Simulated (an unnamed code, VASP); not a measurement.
## Two plane-wave programs on GaN

The input POSCAR:

```
GaN
1.0
    3.1830984299      0.0000000000      0.0000000000
   -1.5915492150      2.7566441030      0.0000000000
    0.0000000000      0.0000000000      5.0280883552
Ga N
2 2
Direct
    0.3333333333      0.6666666667      0.9991101046
    0.6666666667      0.3333333333      0.4991101046
    0.3333333333      0.6666666667      0.3758898954
    0.6666666667      0.3333333333      0.8758898954
```

Contents of INCAR.step1:

```
SYSTEM = GaN
ALGO     = Normal         ! electronic algorithm
EDIFF    = 1E-4           ! SCF threshold, eV
ENCUT    = 520            ! plane-wave cutoff, eV
GGA      = PE             ! functional
ISMEAR   = 0              ! smearing method
LASPH    = .TRUE.         ! aspherical terms in the spheres
LCHARG   = .FALSE.        ! write CHGCAR
LREAL    = .FALSE.        ! projectors in reciprocal space
LWAVE    = .TRUE.         ! write WAVECAR
NBANDS   = 26             ! bands
NELM     = 100            ! most SCF steps
PREC     = Accurate       ! precision mode
SIGMA    = 0.05           ! smearing width, eV
```

Contents of INCAR.step2:

```
SYSTEM = GaN
ALGO     = Normal         ! electronic algorithm
EDIFF    = 1E-6           ! SCF threshold, eV
ENCUT    = 520            ! plane-wave cutoff, eV
ISIF     = 2              ! what is computed and relaxed
ISMEAR   = 0              ! smearing method
ISTART   = 1            
LASPH    = .TRUE.         ! aspherical terms in the spheres
LCHARG   = .FALSE.        ! write CHGCAR
LMIXTAU  = .TRUE.       
LREAL    = .FALSE.        ! projectors in reciprocal space
LWAVE    = .FALSE.        ! write WAVECAR
METAGGA  = R2SCAN         ! meta-GGA
NBANDS   = 26             ! bands
NELM     = 100            ! most SCF steps
PREC     = Accurate       ! precision mode
SIGMA    = 0.05           ! smearing width, eV
```

KPOINTS

```
k-points
0
G
  12 12 6
  0 0 0
```

Input for the unnamed code:

```yaml
crystal:
  lattice:
    - [3.1830984299, 0.0, 0.0]
    - [-1.591549215, 2.756644103, 0.0]
    - [0.0, 0.0, 5.0280883552]
  atoms:
    - { symbol: Ga, position: [0.3333333333, 0.6666666667, 0.9991101046] }
    - { symbol: Ga, position: [0.6666666667, 0.3333333333, 0.4991101046] }
    - { symbol: "N", position: [0.3333333333, 0.6666666667, 0.3758898954] }
    - { symbol: "N", position: [0.6666666667, 0.3333333333, 0.8758898954] }
basis:
  ecutwfc: 500
kpoints:
  mp_grid: { grid: [12, 12, 6] }
hamiltonian:
  xc: r2scan
scf:
  occupations: { method: gaussian, width: 0.05 }
output:
  forces: true
  stress: true
  eigenvalues: true
```

Change from the starting cell: strain +0.000 along x and y, -0.030 along z, atoms carried along.

Alike in both runs: task single point; functional r2SCAN; k mesh 12 × 12 × 6; occupations gaussian, width 0.05 eV; no spin polarisation.

```csv
,VASP,unnamed code
version,VASP 6.6.1,unnamed code
potentials or method,"VASP PAW PBE potentials, release 64 (Ga_d, N)","scalar-relativistic, plane waves, PAW"
plane-wave cutoff (eV),520,500
valence electrons in the cell,36,36
```

```csv
,VASP,unnamed code,unnamed code less VASP
gap on the k mesh at the Fermi level (eV),2.56,2.57,+0.009
least direct gap on the mesh (eV),2.56,2.57,+0.009
pressure (GPa),7.9,6.7,-1.20
"traceless stress, the component that is largest in VASP (GPa)",9.08,9.06,-0.021
rms of the force components (eV/Å),0.245,0.239,-0.0055
```

VASP's potentials were made for PBE, not for r2SCAN. Atom by atom the forces differ by 0.005 eV/Å (rms over components).

Time and hardware:

|  | unnamed code | VASP |
| --- | --- | --- |
| wall time | 7.4 s | not given |
| run on | 2 threads | 1 core |
| processor | virtual AMD Turin (Zen 5) | AMD EPYC 9R45 (Zen 5) |
| launch command | `dft run input.yaml --threads 2 --pin off --max-ram 5120MiB --backend cpu --events-out ev --progress --plain --runs-dir out` | `mpirun -np 1 vasp_std > vasp.out` |

Each run was timed once on a shared host, so it is rough. A run may also have computed things that aren't shown. The unnamed code was a development build.
